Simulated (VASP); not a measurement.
Wanted: the native input for a VASP 6.6.1 run.

```
Task                   : single point
Functional             : PBE
Potentials or basis    : VASP PAW PBE potentials, release 64 (Na_pv, Sn_d, Br)
Cutoff                 : 520 eV
k mesh                 : 4 × 4 × 4
Occupations            : gaussian, width 0.01 eV
Spin                   : no spin polarisation
Dipole correction      : no
Further INCAR settings : ALGO = Normal; EDIFF = 1e-06; NBANDS = 29
```

The structure of NaSnBr3 lies in POSCAR:

```
NaSnBr3
1.0
    5.7234447614      0.0000000000      0.0000000000
    0.0000000000      5.7234447614      0.0000000000
    0.0000000000      0.0000000000      5.7234447614
Na Sn Br
1 1 3
Direct
    0.0000000000      0.0000000000      0.0000000000
    0.5000000000      0.5000000000      0.5000000000
    0.5000000000      0.5000000000      0.0000000000
    0.5000000000      0.0000000000      0.5000000000
    0.0000000000      0.5000000000      0.5000000000
```

The input as run:

INCAR

```
SYSTEM = NaSnBr3
ALGO = Normal ; EDIFF = 1E-6
ENCUT = 520 ; GGA = PE
ISIF = 2 ; ISMEAR = 0
LASPH = .TRUE. ; LCHARG = .FALSE.
LREAL = .FALSE. ; LWAVE = .FALSE.
NBANDS = 29 ; NELM = 80
PREC = Accurate ; SIGMA = 0.01
```

KPOINTS

```
k-points
0
G
  4 4 4
  0 0 0
```

Potentials or basis: VASP PAW PBE potentials, release 64 (Na_pv, Sn_d, Br).

Command:

```bash
$ cat potpaw_PBE.64/Na_pv/POTCAR potpaw_PBE.64/Sn_d/POTCAR potpaw_PBE.64/Br/POTCAR > POTCAR
$ mpirun -np 1 vasp_std > vasp.out
```

It gave:

The pressure is 1.4 GPa and the band gap on the k mesh is 0.21 eV.

Caveat: semilocal functionals underestimate gaps, and a narrow one can read as zero; spin-orbit coupling is left out, which moves the levels of the heavy elements.

Wall time 58 s on 1 thread of Intel Xeon 8481C (shared host), peak memory 0.34 GiB.
